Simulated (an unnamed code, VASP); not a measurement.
**One calculation of SrO, two programs**

Contents of INCAR:

```
PREC = Accurate
ENCUT = 600
EDIFF = 1E-6
ISMEAR = 0
SIGMA = 0.1
LREAL = F
LASPH = T
NELM = 120
ALGO = Normal
ISIF = 2
LWAVE = F
LCHARG = F
GGA = PE
NBANDS = 15
GGA_COMPAT = F
```

Contents of KPOINTS:

```
Automatic mesh
0
Gamma
  6 6 6
```

File POSCAR:

```
SrO
1.0
    3.5811785955      0.0000000000      0.0000000000
    0.0000000000      3.5811785955      0.0000000000
    0.0000000000      0.0000000000      3.5811785955
Sr O
1 1
Direct
    0.0000000000      0.0000000000      0.0000000000
    0.5000000000      0.5000000000      0.5000000000
```

Input for the unnamed code:

```yaml
crystal:
  lattice:
    - [3.5811785955, 0.0, 0.0]
    - [0.0, 3.5811785955, 0.0]
    - [0.0, 0.0, 3.5811785955]
  atoms:
    - { symbol: Sr, position: [0.0, 0.0, 0.0] }
    - { symbol: O, position: [0.5, 0.5, 0.5] }
basis:
  ecutwfc: 420
kpoints:
  mp_grid: { grid: [6, 6, 6] }
hamiltonian:
  xc: pbe
scf:
  occupations: { method: gaussian, width: 0.1 }
output:
  forces: true
  stress: true
  eigenvalues: true
```

Alike in both runs: task single point; functional PBE; k mesh 6 × 6 × 6; occupations gaussian, width 0.1 eV; no spin polarisation.

|  | VASP | unnamed code |
| --- | --- | --- |
| version | VASP 6.6.1 | unnamed code |
| potentials or method | VASP PAW PBE potentials, release 64 (Sr_sv, O), cutoff 600 eV | scalar-relativistic, plane waves, PAW |
| valence electrons in the cell | 16 | 16 |

```tsv
	VASP	unnamed code	unnamed code less VASP
gap on the k mesh at the Fermi level (eV)	1.36	1.36	+0.002
least direct gap on the mesh (eV)	1.52	1.52	0.000
pressure (GPa)	-14.6	-14.6	-0.07
```

The functional is the same, so the differences come from potentials, cutoffs and numerics.

Cost of the runs:

|  | unnamed code | VASP |
| --- | --- | --- |
| wall time | 1.7 s | not given |
| run on | 1 thread | 1 core |
| processor | not recorded | Intel Xeon 6975P-C |
| launch command | `dft run input.yaml --threads 1 --pin off --max-ram 1331MiB --backend cpu --events-out ev --progress --plain --runs-dir out` | `mpirun -np 1 vasp_std > vasp.out` |

Each time is that of a single run on a host shared with other jobs, which can slow it. A time includes anything else that the run computed. The unnamed code was a development build.
